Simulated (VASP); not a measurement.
Crystal: CO2.

```xyz
6
Lattice="-1.9747 1.9747 3.0141 1.9747 -1.9747 3.0141 1.9747 1.9747 -3.0141" Properties=species:S:1:pos:R:3 pbc="T T T"
C     0.0000    1.9747    1.5070
C     0.0000    0.0000    0.0000
O    -0.9874    1.3223    2.2605
O     2.9621    0.6525   -0.7535
O     0.6525    0.9874    0.7535
O     1.3223    0.9874    3.7676
```

```yaml
Program: VASP 6.6.1
Task: relaxation of cell and atoms
Functional: PBEsol
Potentials_or_basis: VASP PAW PBE potentials, release 64 (C, O)
Cutoff: 600 eV
k_mesh: 6 × 6 × 6
Occupations: gaussian, width 0.01 eV
Spin: no spin polarisation
```

At the start: pressure -5.4 GPa; volume 7.84 Å³/atom.

Q: How do energy, volume and symmetry change on relaxing?

A: Over 5 steps the energy falls by 3.6 meV/atom and the volume is 7.62 Å³/atom (-2.7 %); space group I-42d (No. 122, to 0.1 Å) before and after.

Step by step:
```tsv
step	energy change (eV)	largest force (eV/Å)	pressure (GPa)	volume (Å³)
1	0.0000	0.1236	-5.42	47.01
2	0.0058	0.5600	6.28	45.23
3	-0.0154	0.1819	-0.27	46.18
4	-0.0207	0.0759	-0.16	45.91
5	-0.0217	0.0060	-0.08	45.73
```

Final structure:
```cif
data_structure
_symmetry_space_group_name_H-M 'P 1'
_symmetry_Int_Tables_number 1
_cell_length_a 4.0632
_cell_length_b 4.0632
_cell_length_c 4.0632
_cell_angle_alpha 122.227
_cell_angle_beta 122.227
_cell_angle_gamma 86.183
_cell_volume 45.73
loop_
_atom_site_label
_atom_site_type_symbol
_atom_site_fract_x
_atom_site_fract_y
_atom_site_fract_z
_atom_site_occupancy
C1 C 0.75000 0.25000 0.50000 1
C2 C 0.00000 0.00000 0.00000 1
O1 O 0.70749 0.12500 0.08249 1
O2 O 0.04251 0.62500 0.91751 1
O3 O 0.37500 0.29251 0.41751 1
O4 O 0.87500 0.95749 0.58249 1
```

Caveat: the PAW data sets were made with another functional, which shifts forces and pressure a little.

Run time: the PBEsol cell relaxation behind this (6 atoms in its input) took 2.4 min (wall time) on one MPI rank of Intel Xeon 8481C. The command was `mpirun -np 1 vasp_std > vasp.out`. The host was shared, so the time is rough.
